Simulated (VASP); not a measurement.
# SbO4 (Pm-3m) in VASP: single point with PBE

Aim: the single point of SbO4 with PBE.

Everything below comes from runs of VASP 6.6.1. Logs are shortened: lines on timing, memory, paths and dates and some standing lists are left out, and cuts for length are marked.

## Step 1: The cell of the first run

Symmetry: Pm-3m, No. 221, cubic system. The conventional cell has a = 3.690 Å, b = 3.690 Å, c = 3.690 Å, α = 90.00°, β = 90.00°, γ = 90.00°. Within 3.4 Å of Sb (site symmetry m-3m) lie 20 O at 2.61 to 3.20 Å. Within 2.4 Å of O (site symmetry m-3m) lie 6 O at 1.85 Å. Within 2.4 Å of O (site symmetry 4/mmm) lie 2 O at 1.85 Å.

The cell was generated, and may not be a known phase.

## Step 2: Single point, PBE

Contents of INCAR:

```
PREC = Accurate
ENCUT = 600
EDIFF = 1E-6
ISMEAR = 0
SIGMA = 0.2
LREAL = F
LASPH = T
NELM = 120
ALGO = Normal
ISIF = 2
LWAVE = F
LCHARG = T
GGA = PE
LELF = T
LVHAR = T
NBANDS = 22
GGA_COMPAT = F
```

Contents of KPOINTS:

```
Automatic mesh
0
Gamma
  4 4 4
```

Contents of POSCAR:

```
SbO4
1.0
    3.6904516673      0.0000000000      0.0000000000
    0.0000000000      3.6904516673      0.0000000000
    0.0000000000      0.0000000000      3.6904516673
Sb O
1 4
Direct
    0.0000000000      0.0000000000      0.0000000000
    0.5000000000      0.5000000000      0.5000000000
    0.0000000000      0.5000000000      0.5000000000
    0.5000000000      0.0000000000      0.5000000000
    0.5000000000      0.5000000000      0.0000000000
```

Potentials or basis: VASP PAW PBE potentials, release 64 (Sb, O).

Launch:

```bash
> cat potpaw_PBE.64/Sb/POTCAR potpaw_PBE.64/O/POTCAR > POTCAR
> mpirun -np 1 vasp_std > vasp.out
```

OUTCAR:

```text
PREC = Accurate
   ENCUT = 600
   EDIFF = 1E-6
   ISMEAR = 0
   LREAL = F
   LASPH = T
   NELM = 120
   ISIF = 2
   GGA = PE

 ion  position               nearest neighbor table
   1  0.000  0.000  0.000-   3 2.61   4 2.61   5 2.61   3 2.61   4 2.61   3 2.61   5 2.61   3 2.61
                             4 2.61   5 2.61   4 2.61   5 2.61
   2  0.500  0.500  0.500-   3 1.85   4 1.85   5 1.85   5 1.85   4 1.85   3 1.85
   3  0.000  0.500  0.500-   2 1.85   2 1.85   1 2.61   1 2.61   1 2.61   1 2.61
   4  0.500  0.000  0.500-   2 1.85   2 1.85   1 2.61   1 2.61   1 2.61   1 2.61
   5  0.500  0.500  0.000-   2 1.85   2 1.85   1 2.61   1 2.61   1 2.61   1 2.61

  LATTYP: Found a simple cubic cell.
 ALAT       =     3.6904516673

  Lattice vectors:

 A1 = (   3.6904516673,   0.0000000000,   0.0000000000)
 A2 = (   0.0000000000,   3.6904516673,   0.0000000000)
 A3 = (   0.0000000000,   0.0000000000,   3.6904516673)

Analysis of symmetry for initial positions (statically):
=====================================================================
 Subroutine PRICEL returns:
 Original cell was already a primitive cell.

 Routine SETGRP: Setting up the symmetry group for a
 simple cubic supercell.

 Subroutine GETGRP returns: Found 48 space group operations
 (whereof 48 operations were pure point group operations)
 out of a pool of 48 trial point group operations.

The static configuration has the point symmetry O_h .

Analysis of symmetry for dynamics (positions and initial velocities):
=====================================================================
 Subroutine PRICEL returns:
 Original cell was already a primitive cell.

 Routine SETGRP: Setting up the symmetry group for a
 simple cubic supercell.

 Subroutine GETGRP returns: Found 48 space group operations
 (whereof 48 operations were pure point group operations)
 out of a pool of 48 trial point group operations.

The dynamic configuration has the point symmetry O_h .

 Subroutine INISYM returns: Found 48 space group operations
 (whereof 48 operations are pure point group operations),
 and found     1 'primitive' translations

----------------------------------------------------------------------------------------

                                     Primitive cell

  volume of cell :      50.2619

  direct lattice vectors                    reciprocal lattice vectors
     3.690451667  0.000000000  0.000000000     0.270969543  0.000000000  0.000000000
     0.000000000  3.690451667  0.000000000     0.000000000  0.270969543  0.000000000
     0.000000000  0.000000000  3.690451667     0.000000000  0.000000000  0.270969543

  length of vectors
     3.690451667  3.690451667  3.690451667     0.270969543  0.270969543  0.270969543

  position of ions in fractional coordinates (direct lattice)
     0.000000000  0.000000000  0.000000000
     0.500000000  0.500000000  0.500000000
     0.000000000  0.500000000  0.500000000
     0.500000000  0.000000000  0.500000000
     0.500000000  0.500000000  0.000000000

  ion indices of the primitive-cell ions
   primitive index   ion index
                 1           1
                 2           2
                 3           3
                 4           4
                 5           5

----------------------------------------------------------------------------------------

 KPOINTS: Automatic mesh

Automatic generation of k-mesh.
 Grid dimensions read from file:
 generate k-points for:    4    4    4

 Generating k-lattice:

  Cartesian coordinates                     Fractional coordinates (reciprocal lattice)
     0.067742386  0.000000000  0.000000000     0.250000000  0.000000000  0.000000000
     0.000000000  0.067742386  0.000000000     0.000000000  0.250000000  0.000000000
     0.000000000  0.000000000  0.067742386     0.000000000  0.000000000  0.250000000

  Length of vectors
     0.067742386  0.067742386  0.067742386

  Shift w.r.t. Gamma in fractional coordinates (k-lattice)
     0.000000000  0.000000000  0.000000000

 Subroutine IBZKPT returns following result:
 ===========================================

 Found     10 irreducible k-points:

 Following reciprocal coordinates:
            Coordinates               Weight
  0.000000  0.000000  0.000000      1.000000
  0.250000  0.000000  0.000000      6.000000
  0.500000  0.000000  0.000000      3.000000
  0.250000  0.250000  0.000000     12.000000
  0.500000  0.250000  0.000000     12.000000
  0.500000  0.500000  0.000000      3.000000
  0.250000  0.250000  0.250000      8.000000
  0.500000  0.250000  0.250000     12.000000
  0.500000  0.500000  0.250000      6.000000
  0.500000  0.500000  0.500000      1.000000
   k-points           NKPTS =     10   k-points in BZ     NKDIM =     10   number of bands    NBANDS=     22
   number of dos      NEDOS =    301   number of ions     NIONS =      5
   total plane-waves  NPLWV =  27000
   dimension x,y,z NGX =    30 NGY =   30 NGZ =   30
   dimension x,y,z NGXF=    60 NGYF=   60 NGZF=   60
   ions per type =               1   4
   NGX,Y,Z   is equivalent  to a cutoff of  13.51, 13.51, 13.51 a.u.
   NGXF,Y,Z  is equivalent  to a cutoff of  27.03, 27.03, 27.03 a.u.
 SYSTEM =  unknown system
   PREC   = accura    normal or accurate (medium, high low for compatibility)
   ISTART =      0    job   : 0-new  1-cont  2-samecut
   ICHARG =      2    charge: 1-file 2-atom 10-const
   ISPIN  =      1    spin polarized calculation?
   LNONCOLLINEAR =      F non collinear calculations
   LSORBIT =      F    spin-orbit coupling
   LASPH  =      T    aspherical Exc in radial PAW
   ENCUT  =  600.0 eV  44.10 Ry    6.64 a.u.   7.37  7.37  7.37*2*pi/ulx,y,z
   NELM   =    120;   NELMIN=  2; NELMDL= -5     # of ELM steps
   EDIFF  = 0.1E-05   stopping-criterion for ELM
   LREAL  =      F    real-space projection
   EDIFFG = 0.1E-04   stopping-criterion for IOM
   NSW    =      0    number of steps for IOM
   IBRION =     -1    ionic relax: 0-MD 1-quasi-New 2-CG
   NFREE  =      0    steps in history (QN), initial steepest desc. (CG)
   ISIF   =      2    stress and relaxation
   ISYM   =      2    0-nonsym 1-usesym 2-fastsym
   POTIM  = 0.5000    time-step for ionic-motion
   TEBEG  =    0.0;   TEEND  =   0.0 temperature during run
   PSTRESS=    0.0 pullay stress
   NELECT =      29.0000    total number of electrons
   NUPDOWN=      -1.0000    fix difference up-down
   EMIN   =  10.00;   EMAX   =-10.00  energy-range for DOS
   EFERMI =   0.00;   METHOD = LEGACY
   ISMEAR =     0;   SIGMA  =   0.20  broadening in eV -4-tet -1-fermi 0-gaus
   EFERMI_NEDOS =   21; number of points for ismear=-14 and -15
   IALGO  =     38    algorithm
   IMIX   =      4    mixing-type and parameters
     AMIX     =   0.40;   BMIX     =  1.00
     AMIX_MAG =   1.60;   BMIX_MAG =  1.00
  volume/ion in A,a.u.               =      10.05        67.84
  Fermi-wavevector in a.u.,A,eV,Ry     =   1.362892  2.575492 25.272461  1.857473
  Thomas-Fermi vector in A             =   2.489342
   LORBIT       =      0    0 simple, 1 ext, 2 COOP (PROOUT), +10 PAW based schemes
   GGA     = PE    functional components
   LHFCALC =     F    Hartree Fock is set to
   AEXX    =    0.0000 exact exchange contribution
   IVDW    =     0    specifies the selected vdW correction
   LEPSILON=     F    determine dielectric tensor
   LRPA    =     F    only Hartree local field effects (RPA)
 non-spin polarized calculation
 Gauss-broadening in eV      SIGMA  =   0.20
  energy-cutoff  :      600.00
  volume of cell :       50.26
 maximum number of plane-waves:      1743
 NGX is ok and might be reduce to    30

 number of electron      28.9999976 magnetization

 Free energy of the ion-electron system (eV)
  ---------------------------------------------------
  ext. energy  EPLUGINS =         0.00000000
  ---------------------------------------------------
  free energy    TOTEN  =       -22.06259356 eV

  energy without entropy =      -22.04819797  energy(sigma->0) =      -22.05539577

 E-fermi :   6.3787     XC(G=0): -11.8494

 val. band max:        6.1612354110   @ k =   0.2500   0.2500   0.0000
 cond. band min:       6.6602835031   @ k =   0.5000   0.2500   0.0000
 fundamental gap:      0.4990480921
 Fermi energy:         6.3786960119

 k-point     1 :       0.0000    0.0000    0.0000
  band No.  band energies     occupation
      1     -15.3403      2.00000
      2      -9.8588      2.00000
      3      -9.8588      2.00000
      4      -7.9132      2.00000
      5      -1.2987      2.00000
      6      -1.2987      2.00000
[... 14 lines left out ...]
     21      15.1848      0.00000
     22      15.1848      0.00000

 k-point     2 :       0.2500    0.0000    0.0000
  band No.  band energies     occupation
      1     -15.0354      2.00000
      2     -10.5075      2.00000
      3      -9.8389      2.00000
      4      -8.1542      2.00000
      5      -1.2887      2.00000
      6      -1.0600      2.00000
[... 14 lines left out ...]
     21      16.1946      0.00000
     22      17.4446      0.00000

 k-point     3 :       0.5000    0.0000    0.0000
  band No.  band energies     occupation
      1     -14.6287      2.00000
      2     -11.3226      2.00000
      3      -9.8190      2.00000
      4      -8.1388      2.00000
      5      -1.9566      2.00000
      6      -0.7783      2.00000
[... 14 lines left out ...]
     21      17.3667      0.00000
     22      20.0754      0.00000

 k-point     4 :       0.2500    0.2500    0.0000
  band No.  band energies     occupation
      1     -14.7256      2.00000
      2     -10.5397      2.00000
      3     -10.2746      2.00000
      4      -8.5259      2.00000
      5      -1.8092      2.00000
      6      -0.8555      2.00000
[... 14 lines left out ...]
     21      17.0996      0.00000
     22      18.9521      0.00000

 k-point     5 :       0.5000    0.2500    0.0000
  band No.  band energies     occupation
      1     -14.3067      2.00000
      2     -11.2082      2.00000
      3     -10.3134      2.00000
      4      -8.5911      2.00000
      5      -2.3145      2.00000
      6      -0.6202      2.00000
[... 14 lines left out ...]
     21      18.1758      0.00000
     22      20.7156      0.00000

 k-point     6 :       0.5000    0.5000    0.0000
  band No.  band energies     occupation
      1     -13.8567      2.00000
      2     -11.0867      2.00000
      3     -11.0867      2.00000
      4      -8.7381      2.00000
      5      -2.6951      2.00000
      6      -0.4424      2.00000
[... 14 lines left out ...]
     21      19.3928      0.00000
     22      19.7737      0.00000

 k-point     7 :       0.2500    0.2500    0.2500
  band No.  band energies     occupation
      1     -14.4077      2.00000
      2     -10.4805      2.00000
      3     -10.4805      2.00000
      4      -9.2029      2.00000
      5      -1.9233      2.00000
      6       0.7243      2.00000
[... 14 lines left out ...]
     21      18.7201      0.00000
     22      18.7201      0.00000

 k-point     8 :       0.5000    0.2500    0.2500
  band No.  band energies     occupation
      1     -13.9688      2.00000
      2     -11.1071      2.00000
      3     -10.4198      2.00000
      4      -9.4184      2.00000
      5      -2.1448      2.00000
      6       1.0081      2.00000
[... 14 lines left out ...]
     21      19.3333      0.00000
     22      20.1858      0.00000

 k-point     9 :       0.5000    0.5000    0.2500
  band No.  band energies     occupation
      1     -13.4784      2.00000
      2     -11.0009      2.00000
      3     -11.0009      2.00000
      4      -9.7761      2.00000
      5      -2.0497      2.00000
      6       1.1698      2.00000
[... 14 lines left out ...]
     21      19.2709      0.00000
     22      20.0864      0.00000

 k-point    10 :       0.5000    0.5000    0.5000
  band No.  band energies     occupation
      1     -12.8637      2.00000
      2     -10.9116      2.00000
      3     -10.9116      2.00000
      4     -10.9116      2.00000
      5      -0.5119      2.00000
      6       0.3942      2.00000
[... 14 lines left out ...]
     21      18.8615      0.00000
     22      18.8615      0.00000

------------------------ aborting loop because EDIFF is reached ----------------------------------------

  FORCE on cell =-STRESS in cart. coord.  units (eV):
  Direction    XX          YY          ZZ          XY          YZ          ZX
  --------------------------------------------------------------------------------------
  -------------------------------------------------------------------------------------
  Total       -0.3480442     -0.3480442     -0.3480442      0.0000000     -0.0000000      0.0000000
  in kB      -11.0944669    -11.0944669    -11.0944669      0.0000000     -0.0000000      0.0000000
  external PRESSURE =     -11.0944669 kB  Pullay stress =       0.0000000 kB

 VOLUME and BASIS-vectors are now :
 -----------------------------------------------------------------------------
  energy-cutoff  :      600.00
  volume of cell :       50.26
      direct lattice vectors                 reciprocal lattice vectors
     3.690451667  0.000000000  0.000000000     0.270969543  0.000000000  0.000000000
     0.000000000  3.690451667  0.000000000     0.000000000  0.270969543  0.000000000
     0.000000000  0.000000000  3.690451667     0.000000000  0.000000000  0.270969543

 POSITION                                       TOTAL-FORCE (eV/Angst)
 -----------------------------------------------------------------------------------
      0.00000      0.00000      0.00000         0.000000      0.000000      0.000000
      1.84523      1.84523      1.84523         0.000000      0.000000      0.000000
      0.00000      1.84523      1.84523         0.000000      0.000000      0.000000
      1.84523      0.00000      1.84523         0.000000      0.000000      0.000000
      1.84523      1.84523      0.00000         0.000000      0.000000      0.000000
 -----------------------------------------------------------------------------------
    total drift:                                0.000000      0.000000     -0.000000

  FREE ENERGIE OF THE ION-ELECTRON SYSTEM (eV)
  ---------------------------------------------------
  free  energy   TOTEN  =       -22.0625935573 eV

  energy  without entropy=      -22.0481979745  energy(sigma->0) =      -22.05539577
```

It took 7.8 s on 1 thread of Intel Xeon 8481C, shared host; peak memory 0.17 GiB.

Results:

| Item | Value |
| --- | --- |
| Free energy | -22.0626 eV |
| Pressure | -1.1 GPa |
| Band gap on the k mesh | zero (an odd number of electrons rules out a gap without spin polarisation) |

Caveat: the k points lie up to 0.43 Å⁻¹ apart, too coarse for converged energies and pressures of a metal; spin-orbit coupling is left out, which moves the levels of the heavy elements; an odd number of electrons without spin polarisation forces a metal; a magnetic or distorted state may lie lower.

The gap in the log of VASP goes by the Fermi energy; the results here count the filled bands.